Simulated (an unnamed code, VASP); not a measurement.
**One calculation of Cd, two programs**

File INCAR:

```
PREC = Accurate
ENCUT = 520
EDIFF = 1E-7
ISMEAR = 0
SIGMA = 0.1
LREAL = F
LASPH = T
NELM = 80
ALGO = Normal
ISIF = 2
LWAVE = F
LCHARG = F
GGA = PE
NBANDS = 19
```

Contents of KPOINTS:

```
Automatic mesh
0
Gamma
  12 12 6
```

POSCAR

```
Cd
1.0
    3.0007103730      0.0000000000      0.0000000000
   -1.5003551865      2.5986914124      0.0000000000
    0.0000000000      0.0000000000      5.9261569577
Cd
2
Direct
    0.3333333333      0.6666666667      0.2500000000
    0.6666666667      0.3333333333      0.7500000000
```

Input for the unnamed code:

```yaml
crystal:
  lattice:
    - [3.000710373, 0.0, 0.0]
    - [-1.5003551865, 2.5986914124, 0.0]
    - [0.0, 0.0, 5.9261569577]
  atoms:
    - { symbol: Cd, position: [0.3333333333, 0.6666666667, 0.25] }
    - { symbol: Cd, position: [0.6666666667, 0.3333333333, 0.75] }
hamiltonian:
  xc: pbe
  pseudopotentials:
    kind: paw
    paw:
      Cd: "pseudopotentials/Cd.paw"
basis:
  ecutwfc: 420
  fft_grid_basis: typed
kpoints:
  mp_grid: { grid: [12, 12, 6], shift: [0, 0, 0] }
magnetization:
  spin_polarized: false
scf:
  occupations: { method: gaussian, width: 0.1 }
  lower_state_search: "off"
output:
  stress: true
  write_density: true
  write_potential: true
  elf: true
  volumetric_format: npy
```

Alike in both runs: task single point; functional PBE; k mesh 12 × 12 × 6; occupations gaussian, width 0.1 eV; no spin polarisation.

```csv
,VASP,unnamed code
version,VASP 6.6.1,unnamed code
potentials or method,"VASP PAW PBE potentials, release 64 (Cd)","plane waves (420 eV) with PAW, scalar-relativistic"
plane-wave cutoff (eV),520,420
valence electrons in the cell,24,40
```

VASP gave:

| Quantity | Value |
| --- | --- |
| pressure (GPa) | 0.2 |
| traceless stress, the component that is largest in VASP (GPa) | -0.02 |

Q: Which values does the unnamed code return?

A: Pressure (GPa): -0.1; traceless stress, the component that is largest in VASP (GPa): 0.11.

The functional is the same, so the differences come from potentials, cutoffs and numerics. VASP's potentials hold 24 valence electrons a cell and the unnamed code's 40, so a difference there can come from the potentials and not from the codes.

How long it took:

|  | unnamed code | VASP |
| --- | --- | --- |
| wall time | 6.6 s | not given |
| run on | 1 thread | 1 core |
| processor | Intel Xeon Platinum 8259CL (Skylake/Cascade Lake) | Intel Xeon Platinum 8259CL (Skylake/Cascade Lake) |
| launch command | `dft run input.yaml --threads 1 --pin off --max-ram 3584MiB --backend cpu --events-out ev --progress --plain --runs-dir out` | `mpirun -np 1 vasp_std > vasp.out` |

Each run was timed once on a shared host, so it is rough. A time includes anything else that the run computed. The unnamed code was a development build.
